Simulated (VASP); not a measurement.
# TiTe2 (P-3m1) in VASP: settings compared

TiTe2 is run at these levels: PBE+D3(BJ), BLYP+D3(BJ); tasks: relaxation of shape and atoms at fixed volume.

All numbers are computed with VASP 6.6.1; they aren't measurements. Logs are shortened: lines on timing, memory, paths and dates and some standing lists are left out, and cuts for length are marked.

### Step 1. The cell of the first run

The structure is trigonal, space group P-3m1 (No. 164). The conventional cell has a = 3.679 Å, b = 3.679 Å, c = 6.311 Å, α = 90.00°, β = 90.00°, γ = 120.00°. Within 3.7 Å of Ti (site symmetry -3m) lie 6 Te at 2.73 Å and 6 Ti at 3.68 Å. Within 3.7 Å of Te (site symmetry 3m) lie 3 Ti at 2.73 Å and 9 Te at 3.58 to 3.68 Å.

### Step 2. Relaxation of shape and atoms at fixed volume, PBE+D3(BJ) (24.65 Å³/atom)

Input file INCAR:

```
PREC = Accurate
ENCUT = 600
EDIFF = 1E-7
ISMEAR = 0
SIGMA = 0.05
LREAL = F
LASPH = T
NELM = 100
ALGO = Normal
ISIF = 4
LWAVE = F
LCHARG = F
GGA = PE
IVDW = 12
IBRION = 2
NSW = 60
EDIFFG = -0.01
```

Input file KPOINTS:

```
Automatic mesh
0
Gamma
  8 8 4
```

Input file POSCAR:

```
TiTe2
1.0
    3.6785412838      0.0000000000      0.0000000000
   -1.8392706419      3.1857102007      0.0000000000
    0.0000000000      0.0000000000      6.3112811281
Ti Te
1 2
Direct
    0.0000000000      0.0000000000      0.0000000000
    0.3333333333      0.6666666667      0.2716393570
    0.6666666667      0.3333333333      0.7283606430
```

Potentials or basis: VASP PAW PBE potentials, release 64 (Ti_sv, Te).

Launch:

```bash
cat potpaw_PBE.64/Ti_sv/POTCAR potpaw_PBE.64/Te/POTCAR > POTCAR
mpirun -np 1 vasp_std > vasp.out
```

OUTCAR:

```text
PREC = Accurate
   ENCUT = 600
   EDIFF = 1E-7
   ISMEAR = 0
   LREAL = F
   LASPH = T
   NELM = 100
   ISIF = 4
   GGA = PE
   IVDW = 12
   IBRION = 2
   NSW = 60
   EDIFFG = -0.01
 IVDW          = 12

 ion  position               nearest neighbor table
   1  0.000  0.000  0.000-   2 2.73   3 2.73   3 2.73   2 2.73   3 2.73   2 2.73
   2  0.333  0.667  0.272-   1 2.73   1 2.73   1 2.73   3 3.58   3 3.58   3 3.58
   3  0.667  0.333  0.728-   1 2.73   1 2.73   1 2.73   2 3.58   2 3.58   2 3.58

  LATTYP: Found a hexagonal cell.
 ALAT       =     3.6785412838
 C/A-ratio  =     1.7157021333

  Lattice vectors:

 A1 = (   3.6785412838,   0.0000000000,   0.0000000000)
 A2 = (  -1.8392706419,   3.1857102007,   0.0000000000)
 A3 = (   0.0000000000,   0.0000000000,   6.3112811281)

Analysis of symmetry for initial positions (statically):
=====================================================================
 Subroutine PRICEL returns:
 Original cell was already a primitive cell.

 Routine SETGRP: Setting up the symmetry group for a
 hexagonal supercell.

 Subroutine GETGRP returns: Found 12 space group operations
 (whereof 12 operations were pure point group operations)
 out of a pool of 24 trial point group operations.

The static configuration has the point symmetry D_3d.

Analysis of symmetry for dynamics (positions and initial velocities):
=====================================================================
 Subroutine PRICEL returns:
 Original cell was already a primitive cell.

 Routine SETGRP: Setting up the symmetry group for a
 hexagonal supercell.

 Subroutine GETGRP returns: Found 12 space group operations
 (whereof 12 operations were pure point group operations)
 out of a pool of 24 trial point group operations.

The dynamic configuration has the point symmetry D_3d.

 Subroutine INISYM returns: Found 12 space group operations
 (whereof 12 operations are pure point group operations),
 and found     1 'primitive' translations

----------------------------------------------------------------------------------------

                                     Primitive cell

  volume of cell :      73.9604

  direct lattice vectors                    reciprocal lattice vectors
     3.678541284  0.000000000  0.000000000     0.271846888  0.156950874  0.000000000
    -1.839270642  3.185710201  0.000000000     0.000000000  0.313901748  0.000000000
     0.000000000  0.000000000  6.311281128     0.000000000  0.000000000  0.158446436

  length of vectors
     3.678541284  3.678541284  6.311281128     0.313901748  0.313901748  0.158446436

  position of ions in fractional coordinates (direct lattice)
     0.000000000  0.000000000  0.000000000
     0.333333333  0.666666667  0.271639357
     0.666666667  0.333333333  0.728360643

  ion indices of the primitive-cell ions
   primitive index   ion index
                 1           1
                 2           2
                 3           3

----------------------------------------------------------------------------------------

 KPOINTS: Automatic mesh

Automatic generation of k-mesh.
 Grid dimensions read from file:
 generate k-points for:    8    8    4

 Generating k-lattice:

  Cartesian coordinates                     Fractional coordinates (reciprocal lattice)
     0.033980861  0.019618859  0.000000000     0.125000000 -0.000000000  0.000000000
     0.000000000  0.039237718  0.000000000     0.000000000  0.125000000  0.000000000
     0.000000000  0.000000000  0.039611609     0.000000000  0.000000000  0.250000000

  Length of vectors
     0.039237718  0.039237718  0.039611609

  Shift w.r.t. Gamma in fractional coordinates (k-lattice)
     0.000000000  0.000000000  0.000000000

 Subroutine IBZKPT returns following result:
 ===========================================

 Found     35 irreducible k-points:

 Following reciprocal coordinates:
            Coordinates               Weight
  0.000000  0.000000  0.000000      1.000000
  0.125000  0.000000  0.000000      6.000000
  0.250000  0.000000  0.000000      6.000000
  0.375000  0.000000  0.000000      6.000000
  0.500000  0.000000  0.000000      3.000000
  0.125000  0.125000  0.000000      6.000000
[... 16 lines left out ...]
 -0.125000  0.500000  0.250000     12.000000
  0.250000  0.250000  0.250000     12.000000
 [... further k-points ...]
   k-points           NKPTS =     35   k-points in BZ     NKDIM =     35   number of bands    NBANDS=     16
   number of dos      NEDOS =    301   number of ions     NIONS =      3
   total plane-waves  NPLWV =  45000
   dimension x,y,z NGX =    30 NGY =   30 NGZ =   50
   dimension x,y,z NGXF=    60 NGYF=   60 NGZF=  100
   ions per type =               1   2
   NGX,Y,Z   is equivalent  to a cutoff of  13.56, 13.56, 13.17 a.u.
   NGXF,Y,Z  is equivalent  to a cutoff of  27.12, 27.12, 26.34 a.u.
 SYSTEM =  unknown system
   PREC   = accura    normal or accurate (medium, high low for compatibility)
   ISTART =      0    job   : 0-new  1-cont  2-samecut
   ICHARG =      2    charge: 1-file 2-atom 10-const
   ISPIN  =      1    spin polarized calculation?
   LNONCOLLINEAR =      F non collinear calculations
   LSORBIT =      F    spin-orbit coupling
   LASPH  =      T    aspherical Exc in radial PAW
   ENCUT  =  600.0 eV  44.10 Ry    6.64 a.u.   7.35  7.35 12.61*2*pi/ulx,y,z
   NELM   =    100;   NELMIN=  2; NELMDL= -5     # of ELM steps
   EDIFF  = 0.1E-06   stopping-criterion for ELM
   LREAL  =      F    real-space projection
   EDIFFG = -.1E-01   stopping-criterion for IOM
   NSW    =     60    number of steps for IOM
   IBRION =      2    ionic relax: 0-MD 1-quasi-New 2-CG
   NFREE  =      1    steps in history (QN), initial steepest desc. (CG)
   ISIF   =      4    stress and relaxation
   ISYM   =      2    0-nonsym 1-usesym 2-fastsym
   POTIM  = 0.5000    time-step for ionic-motion
   TEBEG  =    0.0;   TEEND  =   0.0 temperature during run
   PSTRESS=    0.0 pullay stress
   NELECT =      24.0000    total number of electrons
   NUPDOWN=      -1.0000    fix difference up-down
   EMIN   =  10.00;   EMAX   =-10.00  energy-range for DOS
   EFERMI =   0.00;   METHOD = LEGACY
   ISMEAR =     0;   SIGMA  =   0.05  broadening in eV -4-tet -1-fermi 0-gaus
   EFERMI_NEDOS =   21; number of points for ismear=-14 and -15
   IALGO  =     38    algorithm
   IMIX   =      4    mixing-type and parameters
     AMIX     =   0.40;   BMIX     =  1.00
     AMIX_MAG =   1.60;   BMIX_MAG =  1.00
  volume/ion in A,a.u.               =      24.65       166.37
  Fermi-wavevector in a.u.,A,eV,Ry     =   1.124982  2.125907 17.219312  1.265584
  Thomas-Fermi vector in A             =   2.261656
   LORBIT       =      0    0 simple, 1 ext, 2 COOP (PROOUT), +10 PAW based schemes
   GGA     = PE    functional components
   LHFCALC =     F    Hartree Fock is set to
   AEXX    =    0.0000 exact exchange contribution
   IVDW    =    12    specifies the selected vdW correction
   LEPSILON=     F    determine dielectric tensor
   LRPA    =     F    only Hartree local field effects (RPA)
 conjugate gradient relaxation of ions
 non-spin polarized calculation
 Gauss-broadening in eV      SIGMA  =   0.05
  energy-cutoff  :      600.00
  volume of cell :       73.96
 maximum number of plane-waves:      2491
 NGX is ok and might be reduce to    30

--------------------------------------- Ionic step        1  -------------------------------------------

 number of electron      23.9999998 magnetization

 Free energy of the ion-electron system (eV)
  ---------------------------------------------------
  ext. energy  EPLUGINS =         0.00000000
  ---------------------------------------------------
  free energy    TOTEN  =       -16.11102327 eV

  energy without entropy =      -16.10939597  energy(sigma->0) =      -16.11020962

------------------------ aborting loop because EDIFF is reached ----------------------------------------

 Edisp (eV)   -1.60151

 E8    (eV) :    -0.7416

  FORCE on cell =-STRESS in cart. coord.  units (eV):
  Direction    XX          YY          ZZ          XY          YZ          ZX
  --------------------------------------------------------------------------------------
  -------------------------------------------------------------------------------------
  Total       0.66197     0.66197     0.74855     0.00000     0.00000     0.00000
  in kB      14.34008    14.34008    16.21550     0.00000     0.00000     0.00000
  external pressure =       14.97 kB  Pullay stress =        0.00 kB
[... 186 lines left out ...]
  energy  without entropy=      -17.7142178910  energy(sigma->0) =      -17.71490905

--------------------------------------- Ionic step        6  -------------------------------------------

 number of electron      23.9999997 magnetization

 Free energy of the ion-electron system (eV)
  ---------------------------------------------------
  ext. energy  EPLUGINS =         0.00000000
  ---------------------------------------------------
  free energy    TOTEN  =       -16.11388909 eV

  energy without entropy =      -16.11245153  energy(sigma->0) =      -16.11317031

 E-fermi :   7.8612     XC(G=0): -10.2807

 val. band max:        7.8204180667   @ k =   0.5000   0.0000   0.0000
 cond. band min:       7.8785737321   @ k =   0.3750   0.0000   0.0000
 fundamental gap:      0.0581556653
 Fermi energy:         7.8612448195

 k-point     1 :       0.0000    0.0000    0.0000
  band No.  band energies     occupation
      1     -49.4713      2.00000
      2     -25.7364      2.00000
      3     -25.7364      2.00000
      4     -25.7119      2.00000
      5      -5.0274      2.00000
      6      -3.1966      2.00000
[... 8 lines left out ...]
     15       9.1952      0.00000
     16      10.9562      0.00000
[... 420 lines left out ...]
  band No.  band energies     occupation
      1     -49.4669      2.00000
      2     -25.7818      2.00000
      3     -25.7601      2.00000
      4     -25.6985      2.00000
      5      -3.1011      2.00000
      6      -2.6017      2.00000
[... 8 lines left out ...]
     15       9.3879      0.00000
     16      10.0414      0.00000

 [... further k-points ...]

------------------------ aborting loop because EDIFF is reached ----------------------------------------

 Edisp (eV)   -1.60178

 E8    (eV) :    -0.7418

  FORCE on cell =-STRESS in cart. coord.  units (eV):
  Direction    XX          YY          ZZ          XY          YZ          ZX
  --------------------------------------------------------------------------------------
  -------------------------------------------------------------------------------------
  Total       0.40078     0.40078     0.39417     0.00000    -0.00000     0.00000
  in kB       8.68185     8.68185     8.53877     0.00000    -0.00000     0.00000
  external pressure =        8.63 kB  Pullay stress =        0.00 kB
[... 18 lines left out ...]
  FREE ENERGIE OF THE ION-ELECTRON SYSTEM (eV)
  ---------------------------------------------------
  free  energy   TOTEN  =       -17.7156697014 eV

  energy  without entropy=      -17.7142321422  energy(sigma->0) =      -17.71495092

 reached required accuracy - stopping structural energy minimisation
```

Run time: 2 min. Hardware: 1 thread of Intel Xeon Platinum 8488C (Sapphire Rapids), shared host; peak memory 0.24 GiB.

Results:

```
Free energy                : -17.7157 eV
Energy gained by relaxing  : 1.0 meV/atom
Ionic steps                : 6
Pressure after relaxing    : 0.9 GPa
Band gap on the k mesh     : zero (bands 12 and 13 overlap by 0.87 eV)
Dispersion energy per atom : -0.534 eV
```

The path:
```csv
step,energy change (eV),largest force (eV/Å),pressure (GPa),volume (Å³)
1,0.0000,0.1839,1.50,73.96
2,-0.0024,0.0811,1.15,73.96
3,-0.0028,0.0035,0.90,73.96
4,-0.0028,0.0078,0.91,73.96
5,-0.0031,0.0045,0.88,73.96
6,-0.0031,0.0013,0.86,73.96
```

Final structure:
```
Ti Te
1.0
     3.68176    0.00000    0.00000
    -1.84088    3.18850    0.00000
     0.00000    0.00000    6.30025
Ti Te
1 2
Direct
  0.00000 0.00000 0.00000
  0.33333 0.66667 0.27440
  0.66667 0.33333 0.72560
```

Levels at points of the mesh, in eV from the Fermi level:
| k point | band 9 | band 10 | band 11 | band 12 | band 13 | band 14 | band 15 | band 16 |
| --- | --- | --- | --- | --- | --- | --- | --- | --- |
| (0.00, 0.00, 0.00) | -1.61 | 0.24 | 0.46 | 0.46 | 0.88 | 1.33 | 1.33 | 3.09 |
| (0.50, 0.00, 0.00) | -3.00 | -2.55 | -1.71 | -1.22 | -0.04 | 1.32 | 1.68 | 2.44 |
| (0.00, 0.00, 0.50) | -1.50 | -1.50 | 0.45 | 0.45 | 0.84 | 0.84 | 1.15 | 3.74 |
| (0.50, 0.00, 0.50) | -2.60 | -2.13 | -0.85 | -0.41 | -0.41 | 1.32 | 1.67 | 2.57 |

Caveat: spin-orbit coupling is left out, which moves the levels of the heavy elements.

### Step 3. Relaxation of shape and atoms at fixed volume, BLYP+D3(BJ) (24.97 Å³/atom)

This run uses another cell than the first one, of 24.97 Å³/atom.

Input file INCAR:

```
SYSTEM = TiTe2
PREC     = Accurate       ! precision mode
ENCUT    = 600            ! plane-wave cutoff, eV
EDIFF    = 1E-6           ! SCF threshold, eV
ISMEAR   = 0              ! smearing method
SIGMA    = 0.05           ! smearing width, eV
LREAL    = .FALSE.        ! projectors in reciprocal space
LASPH    = .TRUE.         ! aspherical terms in the spheres
NELM     = 60             ! most SCF steps
ALGO     = Normal         ! electronic algorithm
ISIF     = 4              ! what is computed and relaxed
LWAVE    = .FALSE.        ! write WAVECAR
LCHARG   = .FALSE.        ! write CHGCAR
GGA      = B5             ! functional
ALDAX    = 1.0          
AGGAX    = 1.0          
AGGAC    = 1.0          
ALDAC    = 0.0          
IVDW     = 12             ! dispersion correction
VDW_S6   = 1.0          
VDW_S8   = 2.6996       
VDW_A1   = 0.4298       
VDW_A2   = 4.2359       
IBRION   = 2              ! ionic algorithm
NSW      = 60             ! ionic steps
EDIFFG   = -0.01          ! ionic threshold
```

Input file KPOINTS:

```
Automatic mesh
0
G
  8 8 4
  0 0 0
```

Input file POSCAR:

```
TiTe2
1.0
    3.7228244293      0.0000000000      0.0000000000
   -1.8614122147      3.2240605296      0.0000000000
    0.0000000000      0.0000000000      6.2401635170
Ti Te
1 2
Direct
    0.0000000000      0.0000000000      0.0000000000
    0.3333333333      0.6666666667      0.2705878949
    0.6666666667      0.3333333333      0.7294121051
```

Potentials or basis: VASP PAW PBE potentials, release 64 (Ti_sv, Te).

Launch:

```bash
cat potpaw_PBE.64/Ti_sv/POTCAR potpaw_PBE.64/Te/POTCAR > POTCAR
mpirun -np 1 vasp_std > vasp.out
```

It took 2.6 min on 1 thread of Intel Xeon Platinum 8488C (Sapphire Rapids), shared host; peak memory 0.24 GiB.

It converged, with:

```yaml
Free_energy: -17.3611 eV
Energy_gained_by_relaxing: 1.2 meV/atom
Ionic_steps: 6
Pressure_after_relaxing: 1.0 GPa
Band_gap_on_the_k_mesh: zero (bands 12 and 13 overlap by 0.69 eV)
Dispersion_energy_per_atom: -1.240 eV
```

Forces on the atoms (eV/Å):
```
Ti   0.000  0.000  0.000
Te   0.000  0.000  0.003
Te   0.000  0.000 -0.003
```

The path:
| step | energy change (eV) | largest force (eV/Å) | pressure (GPa) | volume (Å³) |
| --- | --- | --- | --- | --- |
| 1 | 0.0000 | 0.2120 | 1.64 | 74.90 |
| 2 | -0.0031 | 0.0832 | 1.26 | 74.90 |
| 3 | -0.0036 | 0.0044 | 1.03 | 74.90 |
| 4 | -0.0036 | 0.0084 | 1.04 | 74.90 |
| 5 | -0.0037 | 0.0058 | 1.03 | 74.90 |
| 6 | -0.0037 | 0.0025 | 1.02 | 74.90 |

Final structure:
```cif
data_structure
_symmetry_space_group_name_H-M 'P 1'
_symmetry_Int_Tables_number 1
_cell_length_a 3.7239
_cell_length_b 3.7239
_cell_length_c 6.2365
_cell_angle_alpha 90.000
_cell_angle_beta 90.000
_cell_angle_gamma 120.000
_cell_volume 74.90
loop_
_atom_site_label
_atom_site_type_symbol
_atom_site_fract_x
_atom_site_fract_y
_atom_site_fract_z
_atom_site_occupancy
Ti1 Ti 0.00000 0.00000 0.00000 1
Te1 Te 0.33333 0.66667 0.27343 1
Te2 Te 0.66667 0.33333 0.72657 1
```

Levels at points of the mesh, in eV from the Fermi level:
| k point | band 10 | band 11 | band 12 | band 13 | band 14 | band 15 |
| --- | --- | --- | --- | --- | --- | --- |
| (0.00, 0.00, 0.00) | 0.35 | 0.40 | 0.40 | 0.98 | 1.16 | 1.16 |
| (0.50, 0.00, 0.00) | -2.46 | -1.77 | -1.29 | 0.03 | 1.18 | 1.56 |
| (0.00, 0.00, 0.50) | -1.63 | 0.39 | 0.39 | 0.66 | 0.66 | 1.17 |
| (0.50, 0.00, 0.50) | -2.20 | -0.75 | -0.48 | -0.29 | 1.18 | 1.53 |

Caveat: the dispersion term is far too large for a dense solid, which distorts pressure and volume; the PAW data sets were made with another functional, which shifts forces and pressure a little; spin-orbit coupling is left out, which moves the levels of the heavy elements.

The gap in the log of VASP goes by the Fermi energy; the results here count the filled bands.